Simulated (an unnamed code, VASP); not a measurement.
# Os in VASP and in the unnamed code

```
Os
1.0
     3.80631    0.00000    0.00000
    -1.90315    3.29636    0.00000
     0.00000    0.00000    6.69793
Os
4
Direct
  0.33333 0.66667 0.43437
  0.66667 0.33333 0.93437
  0.66667 0.33333 0.56563
  0.33333 0.66667 0.06563
```

Alike in both runs: functional r2SCAN; k mesh 15 × 15 × 8; occupations gaussian, width 0.1 eV; no spin polarisation.

The unnamed code relaxed the structure, and its values are those at the end. VASP's run is a single point on that final structure, the one shown.

|  | VASP | unnamed code |
| --- | --- | --- |
| version | VASP 6.6.1 | unnamed code |
| potentials or method | VASP PAW PBE potentials, release 64 (Os) | scalar-relativistic, plane waves, PAW |
| plane-wave cutoff (eV) | 520 | 500 |
| valence electrons in the cell | 32 | 64 |

VASP gave:

* gap on the k mesh at the Fermi level (eV): none
* pressure (GPa): -1.1
* rms of the force components (eV/Å): 0.057

Question: Which values does the unnamed code return?

Answer: gap on the k mesh at the Fermi level (eV): none; pressure (GPa): 0.0; rms of the force components (eV/Å): 0.000.

VASP's potentials were made for PBE, not for r2SCAN. A gap of «none» marks a metal or a gap that the smearing closes. The functional is the same, so the differences come from potentials, cutoffs and numerics. VASP's potentials hold 32 valence electrons a cell and the unnamed code's 64, so a difference there can come from the potentials and not from the codes.

Neither program's run includes spin-orbit coupling.
